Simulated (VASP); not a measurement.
# Ti12HN12 in VASP: single point with PBE+D3(BJ)

Aim: the single point of Ti12HN12 with PBE+D3(BJ).

Program: VASP 6.6.1. These are calculated values, not measurements. Logs are shortened: lines on timing, memory, paths and dates and some standing lists are left out, and cuts for length are marked.

## 1. The cell of the first run

The cell holds a slab with vacuum, 25 atoms: a = 5.947 Å, b = 5.947 Å, c = 21.653 Å, α = 90.00°, β = 90.00°, γ = 90.00°.

## 2. Single point, PBE+D3(BJ)

INCAR

```
SYSTEM = Ti12HN12
  ALGO = Normal
  DIPOL = 0.5 0.5 0.290
  EDIFF = 1E-6
  ENCUT = 520
  GGA = PE
  IDIPOL = 3
  ISIF = 2
  ISMEAR = 0
  IVDW = 12
  LASPH = .True.
  LCHARG = .False.
  LDIPOL = .True.
  LREAL = Auto
  LWAVE = .False.
  NBANDS = 120
  NELM = 100
  PREC = Accurate
  SIGMA = 0.1
```

KPOINTS

```
k-points
0
Gamma
  5 5 1
  0 0 0
```

POSCAR

```
Ti12HN12
1.0
    5.9473589866      0.0000000000      0.0000000000
    0.0000000000      5.9473589866      0.0000000000
    0.0000000000      0.0000000000     21.6533569277
Ti N H
12 12 1
Direct
    0.2500000000      0.2500000000      0.1847288628
    0.2500000000      0.7500000000      0.1847288628
    0.7500000000      0.2500000000      0.1847288628
    0.7500000000      0.7500000000      0.1847288628
    0.0000000000      0.0000000000      0.2801771125
    0.0000000000      0.5000000000      0.2801771125
    0.5000000000      0.0000000000      0.2801771125
    0.5000000000      0.5000000000      0.2801771125
    0.2500000000      0.2500000000      0.3715894834
    0.2500000000      0.7500000000      0.3715894834
    0.7500000000      0.2500000000      0.3715894834
    0.7500000000      0.7500000000      0.3715894834
    0.0000000000      0.0000000000      0.1847288628
    0.0000000000      0.5000000000      0.1847288628
    0.5000000000      0.0000000000      0.1847288628
    0.5000000000      0.5000000000      0.1847288628
    0.2500000000      0.2500000000      0.2786780157
    0.2500000000      0.7500000000      0.2786780157
    0.7500000000      0.2500000000      0.2786780157
    0.7500000000      0.7500000000      0.2786780157
    0.0000000000      0.0000000000      0.3811583098
    0.0000000000      0.5000000000      0.3811583098
    0.5000000000      0.0000000000      0.3811583098
    0.5000000000      0.5000000000      0.3811583098
    0.1666666667      0.2500000000      0.5243231784
```

Potentials or basis: VASP PAW PBE potentials, release 64 (Ti_sv, N, H).

The run is started by

```
$ cat potpaw_PBE.64/Ti_sv/POTCAR potpaw_PBE.64/N/POTCAR potpaw_PBE.64/H/POTCAR > POTCAR
$ mpirun -np 1 vasp_std > vasp.out
```

OUTCAR:

```text
SYSTEM = Ti12HN12
   EDIFF = 1E-6
   ENCUT = 520
   GGA = PE
   ISIF = 2
   ISMEAR = 0
   IVDW = 12
   LASPH = .True.
   LREAL = Auto
   NELM = 100
   PREC = Accurate
 IVDW          = 12

 ion  position               nearest neighbor table
   1  0.250  0.250  0.185-  17 2.03  14 2.10  15 2.10  16 2.10  13 2.10
   2  0.250  0.750  0.185-  18 2.03  14 2.10  15 2.10  16 2.10  13 2.10
   3  0.750  0.250  0.185-  19 2.03  14 2.10  15 2.10  16 2.10  13 2.10
   4  0.750  0.750  0.185-  20 2.03  14 2.10  15 2.10  16 2.10  13 2.10
   5  0.000  0.000  0.280-  13 2.07  17 2.10  18 2.10  19 2.10  20 2.10  21 2.19  11 2.89  12 2.89
                             9 2.89  10 2.89
   6  0.000  0.500  0.280-  14 2.07  17 2.10  18 2.10  19 2.10  20 2.10  22 2.19  11 2.89  12 2.89
                             9 2.89  10 2.89
   7  0.500  0.000  0.280-  15 2.07  17 2.10  18 2.10  19 2.10  20 2.10  23 2.19  11 2.89  12 2.89
                             9 2.89  10 2.89
   8  0.500  0.500  0.280-  16 2.07  17 2.10  18 2.10  19 2.10  20 2.10  24 2.19  11 2.89  12 2.89
                             9 2.89  10 2.89
   9  0.250  0.250  0.372-  17 2.01  21 2.11  22 2.11  23 2.11  24 2.11   6 2.89   7 2.89   8 2.89
                             5 2.89
  10  0.250  0.750  0.372-  18 2.01  21 2.11  22 2.11  23 2.11  24 2.11   6 2.89   7 2.89   8 2.89
                             5 2.89
  11  0.750  0.250  0.372-  19 2.01  21 2.11  22 2.11  23 2.11  24 2.11   6 2.89   7 2.89   8 2.89
                             5 2.89
  12  0.750  0.750  0.372-  20 2.01  21 2.11  22 2.11  23 2.11  24 2.11   6 2.89   7 2.89   8 2.89
                             5 2.89
  13  0.000  0.000  0.185-   5 2.07   2 2.10   3 2.10   4 2.10   1 2.10
  14  0.000  0.500  0.185-   6 2.07   2 2.10   3 2.10   4 2.10   1 2.10
  15  0.500  0.000  0.185-   7 2.07   2 2.10   3 2.10   4 2.10   1 2.10
  16  0.500  0.500  0.185-   8 2.07   2 2.10   3 2.10   4 2.10   1 2.10
  17  0.250  0.250  0.279-   9 2.01   1 2.03   6 2.10   7 2.10   8 2.10   5 2.10
  18  0.250  0.750  0.279-  10 2.01   2 2.03   6 2.10   7 2.10   8 2.10   5 2.10
  19  0.750  0.250  0.279-  11 2.01   3 2.03   6 2.10   7 2.10   8 2.10   5 2.10
  20  0.750  0.750  0.279-  12 2.01   4 2.03   6 2.10   7 2.10   8 2.10   5 2.10
  21  0.000  0.000  0.381-   9 2.11  10 2.11  11 2.11  12 2.11   5 2.19
  22  0.000  0.500  0.381-   9 2.11  10 2.11  11 2.11  12 2.11   6 2.19
  23  0.500  0.000  0.381-   9 2.11  10 2.11  11 2.11  12 2.11   7 2.19
  24  0.500  0.500  0.381-   9 2.11  10 2.11  11 2.11  12 2.11   8 2.19
  25  0.167  0.250  0.524-

  LATTYP: Found a simple tetragonal cell.
 ALAT       =     5.9473589866
 C/A-ratio  =     3.6408357014

  Lattice vectors:

 A1 = (   5.9473589866,   0.0000000000,   0.0000000000)
 A2 = (   0.0000000000,   5.9473589866,   0.0000000000)
 A3 = (   0.0000000000,   0.0000000000,  21.6533569277)

Analysis of symmetry for initial positions (statically):
=====================================================================
 Subroutine PRICEL returns:
 Original cell was already a primitive cell.

 Routine SETGRP: Setting up the symmetry group for a
 simple tetragonal supercell.

 Subroutine GETGRP returns: Found  2 space group operations
 (whereof  1 operations were pure point group operations)
 out of a pool of 16 trial point group operations.

The static configuration has the point symmetry C_1 .
 The point group associated with its full space group is C_1h.

Analysis of symmetry for dynamics (positions and initial velocities):
=====================================================================
 Subroutine PRICEL returns:
 Original cell was already a primitive cell.

 Routine SETGRP: Setting up the symmetry group for a
 simple tetragonal supercell.

 Subroutine GETGRP returns: Found  2 space group operations
 (whereof  1 operations were pure point group operations)
 out of a pool of 16 trial point group operations.

The dynamic configuration has the point symmetry C_1 .
 The point group associated with its full space group is C_1h.

 Subroutine INISYM returns: Found  2 space group operations
 (whereof  1 operations are pure point group operations),
 and found     1 'primitive' translations

----------------------------------------------------------------------------------------

                                     Primitive cell

  volume of cell :     765.9026

  direct lattice vectors                    reciprocal lattice vectors
     5.947358987  0.000000000  0.000000000     0.168141860  0.000000000  0.000000000
     0.000000000  5.947358987  0.000000000     0.000000000  0.168141860  0.000000000
     0.000000000  0.000000000 21.653356928     0.000000000  0.000000000  0.046182216

  length of vectors
     5.947358987  5.947358987 21.653356928     0.168141860  0.168141860  0.046182216

  position of ions in fractional coordinates (direct lattice)
     0.250000000  0.250000000  0.184728863
     0.250000000  0.750000000  0.184728863
     0.750000000  0.250000000  0.184728863
     0.750000000  0.750000000  0.184728863
     0.000000000  0.000000000  0.280177112
     0.000000000  0.500000000  0.280177112
[... 17 lines left out ...]
     0.500000000  0.500000000  0.381158310
     0.166666667  0.250000000  0.524323178

  ion indices of the primitive-cell ions
   primitive index   ion index
                 1           1
                 2           2
                 3           3
                 4           4
                 5           5
                 6           6
[... 17 lines left out ...]
                24          24
                25          25

----------------------------------------------------------------------------------------

 KPOINTS: k-points

Automatic generation of k-mesh.
 Grid dimensions read from file:
 generate k-points for:    5    5    1

 Generating k-lattice:

  Cartesian coordinates                     Fractional coordinates (reciprocal lattice)
     0.033628372  0.000000000  0.000000000     0.200000000  0.000000000  0.000000000
     0.000000000  0.033628372  0.000000000     0.000000000  0.200000000  0.000000000
     0.000000000  0.000000000  0.046182216     0.000000000  0.000000000  1.000000000

  Length of vectors
     0.033628372  0.033628372  0.046182216

  Shift w.r.t. Gamma in fractional coordinates (k-lattice)
     0.000000000  0.000000000  0.000000000

 Subroutine IBZKPT returns following result:
 ===========================================

 Found      9 irreducible k-points:

 Following reciprocal coordinates:
            Coordinates               Weight
  0.000000  0.000000  0.000000      1.000000
  0.200000  0.000000  0.000000      2.000000
  0.000000  0.200000  0.000000      2.000000
  0.400000  0.000000  0.000000      2.000000
  0.000000  0.400000  0.000000      2.000000
  0.200000  0.200000  0.000000      4.000000
  0.400000  0.200000  0.000000      4.000000
 -0.200000  0.400000  0.000000      4.000000
  0.400000  0.400000  0.000000      4.000000
   k-points           NKPTS =      9   k-points in BZ     NKDIM =      9   number of bands    NBANDS=    120
   number of dos      NEDOS =    301   number of ions     NIONS =     25
   total plane-waves  NPLWV = 373248
   dimension x,y,z NGX =    48 NGY =   48 NGZ =  162
   dimension x,y,z NGXF=    96 NGYF=   96 NGZF=  324
   ions per type =              12  12   1
   NGX,Y,Z   is equivalent  to a cutoff of  13.42, 13.42, 12.44 a.u.
   NGXF,Y,Z  is equivalent  to a cutoff of  26.83, 26.83, 24.88 a.u.
 SYSTEM =  Ti12HN12
   PREC   = accura    normal or accurate (medium, high low for compatibility)
   ISTART =      0    job   : 0-new  1-cont  2-samecut
   ICHARG =      2    charge: 1-file 2-atom 10-const
   ISPIN  =      1    spin polarized calculation?
   LNONCOLLINEAR =      F non collinear calculations
   LSORBIT =      F    spin-orbit coupling
   LASPH  =      T    aspherical Exc in radial PAW
   ENCUT  =  520.0 eV  38.22 Ry    6.18 a.u.  11.06 11.06 40.26*2*pi/ulx,y,z
   NELM   =    100;   NELMIN=  2; NELMDL= -5     # of ELM steps
   EDIFF  = 0.1E-05   stopping-criterion for ELM
   LREAL  =      T    real-space projection
   EDIFFG = 0.1E-04   stopping-criterion for IOM
   NSW    =      0    number of steps for IOM
   IBRION =     -1    ionic relax: 0-MD 1-quasi-New 2-CG
   NFREE  =      0    steps in history (QN), initial steepest desc. (CG)
   ISIF   =      2    stress and relaxation
   ISYM   =      2    0-nonsym 1-usesym 2-fastsym
   POTIM  = 0.5000    time-step for ionic-motion
   TEBEG  =    0.0;   TEEND  =   0.0 temperature during run
   PSTRESS=    0.0 pullay stress
   NELECT =     205.0000    total number of electrons
   NUPDOWN=      -1.0000    fix difference up-down
   EMIN   =  10.00;   EMAX   =-10.00  energy-range for DOS
   EFERMI =   0.00;   METHOD = LEGACY
   ISMEAR =     0;   SIGMA  =   0.10  broadening in eV -4-tet -1-fermi 0-gaus
   EFERMI_NEDOS =   21; number of points for ismear=-14 and -15
   IALGO  =     38    algorithm
   IMIX   =      4    mixing-type and parameters
     AMIX     =   0.40;   BMIX     =  1.00
     AMIX_MAG =   1.60;   BMIX_MAG =  1.00
  volume/ion in A,a.u.               =      30.64       206.74
  Fermi-wavevector in a.u.,A,eV,Ry     =   1.055038  1.993734 15.144727  1.113106
  Thomas-Fermi vector in A             =   2.190221
   LORBIT       =      0    0 simple, 1 ext, 2 COOP (PROOUT), +10 PAW based schemes
   GGA     = PE    functional components
   LHFCALC =     F    Hartree Fock is set to
   AEXX    =    0.0000 exact exchange contribution
   IVDW    =    12    specifies the selected vdW correction
   LEPSILON=     F    determine dielectric tensor
   LRPA    =     F    only Hartree local field effects (RPA)
 non-spin polarized calculation
 Gauss-broadening in eV      SIGMA  =   0.10
  energy-cutoff  :      520.00
  volume of cell :      765.90
 maximum number of plane-waves:     20646
 NGX is ok and might be reduce to    48

 dipolmoment           0.000000      0.000000     -1.495433 electrons x Angstroem

 number of electron     204.9999951 magnetization

 dipolmoment           0.000000      0.000000      0.684123 electrons x Angstroem

 Free energy of the ion-electron system (eV)
  ---------------------------------------------------
  ext. energy  EPLUGINS =         0.00000000
  ---------------------------------------------------
  free energy    TOTEN  =      -230.58894720 eV

  energy without entropy =     -230.52239214  energy(sigma->0) =     -230.55566967

 E-fermi :   0.6254     XC(G=0):  -4.9313

 val. band max:        0.6071520829   @ k =   0.2000   0.2000   0.0000
 cond. band min:       0.6450345188   @ k =   0.2000   0.0000   0.0000
 fundamental gap:      0.0378824359
 Fermi energy:         0.6253790080

 k-point     1 :       0.0000    0.0000    0.0000
  band No.  band energies     occupation
      1     -57.3433      2.00000
      2     -57.3026      2.00000
      3     -57.2979      2.00000
      4     -57.2590      2.00000
      5     -57.1945      2.00000
      6     -57.1579      2.00000
[... 106 lines left out ...]
    113       1.8326      0.00000
    114       1.9222      0.00000
[... 934 lines left out ...]
    113       1.7425      0.00000
    114       1.7436      0.00000
 [bands above 114 left out]

------------------------ aborting loop because EDIFF is reached ----------------------------------------

 vacuum level on the upper side and lower side of the slab       (xc-potential included)         1.532        -1.884

 Edisp (eV)   -7.70729

 E8    (eV) :    -3.3861

  FORCE on cell =-STRESS in cart. coord.  units (eV):
  Direction    XX          YY          ZZ          XY          YZ          ZX
  --------------------------------------------------------------------------------------
  -------------------------------------------------------------------------------------
  Total     -15.23598   -15.09016    -1.58656     0.00000     0.00000     0.25066
  in kB     -31.87186   -31.56683    -3.31889     0.00000     0.00000     0.52435
  external pressure =      -22.25 kB  Pullay stress =        0.00 kB

 VOLUME and BASIS-vectors are now :
 -----------------------------------------------------------------------------
  energy-cutoff  :      520.00
  volume of cell :      765.90
      direct lattice vectors                 reciprocal lattice vectors
     5.947358987  0.000000000  0.000000000     0.168141860  0.000000000  0.000000000
     0.000000000  5.947358987  0.000000000     0.000000000  0.168141860  0.000000000
     0.000000000  0.000000000 21.653356928     0.000000000  0.000000000  0.046182216

 POSITION                                       TOTAL-FORCE (eV/Angst)
 -----------------------------------------------------------------------------------
      1.48684      1.48684      4.00000        -0.009326      0.000000      1.649261
      1.48684      4.46052      4.00000        -0.000546      0.000000      1.793639
      4.46052      1.48684      4.00000         0.008126      0.000000      1.780583
      4.46052      4.46052      4.00000         0.002647      0.000000      1.844132
      0.00000      0.00000      6.06678        -0.008198     -0.018287      0.006376
      0.00000      2.97368      6.06678        -0.008198      0.018287      0.006376
[... 17 lines left out ...]
      2.97368      2.97368      8.25336         0.052697      0.052751     -0.452739
      0.99123      1.48684     11.35336         0.076347      0.000000     -0.757234
 -----------------------------------------------------------------------------------
    total drift:                                0.000009     -0.000000      0.135428

  FREE ENERGIE OF THE ION-ELECTRON SYSTEM (eV)
  ---------------------------------------------------
  free  energy   TOTEN  =      -238.2962379161 eV

  energy  without entropy=     -238.2296828582  energy(sigma->0) =     -238.26296039

 vacuum level on the upper side and lower side of the slab         6.392         2.888
```

Run time: 55 min. Hardware: 1 thread of Intel Xeon Platinum 8488C (Sapphire Rapids), shared host; peak memory 1.1 GiB.

Results:

| Item | Value |
| --- | --- |
| Free energy | -238.2962 eV |
| Largest force | 1.844 eV/Å |
| Band gap on the k mesh | zero (an odd number of electrons rules out a gap without spin polarisation) |
| Dispersion energy per atom | -0.308 eV |

Forces on the atoms (eV/Å):
```
Ti  -0.009  0.000  1.649
Ti  -0.001  0.000  1.794
Ti   0.008  0.000  1.781
Ti   0.003  0.000  1.844
Ti  -0.008 -0.018  0.006
Ti  -0.008  0.018  0.006
Ti   0.007  0.000  0.020
Ti   0.007  0.000  0.020
Ti  -0.146  0.000  1.556
Ti  -0.042  0.000  0.582
Ti   0.092  0.000  0.640
Ti   0.045  0.000  0.430
N    0.001 -0.004 -1.809
N    0.001  0.004 -1.809
N   -0.002  0.006 -1.829
N   -0.002 -0.006 -1.829
N    0.006  0.000 -0.119
N   -0.008  0.000 -0.056
N   -0.002  0.000 -0.057
N    0.008  0.000 -0.070
N   -0.065 -0.082 -0.544
N   -0.065  0.082 -0.544
N    0.053 -0.053 -0.453
N    0.053  0.053 -0.453
H    0.076  0.000 -0.757
```

Caveat: an odd number of electrons without spin polarisation forces a metal; a magnetic or distorted state may lie lower.

The gap in the log of VASP goes by the Fermi energy; the results here count the filled bands.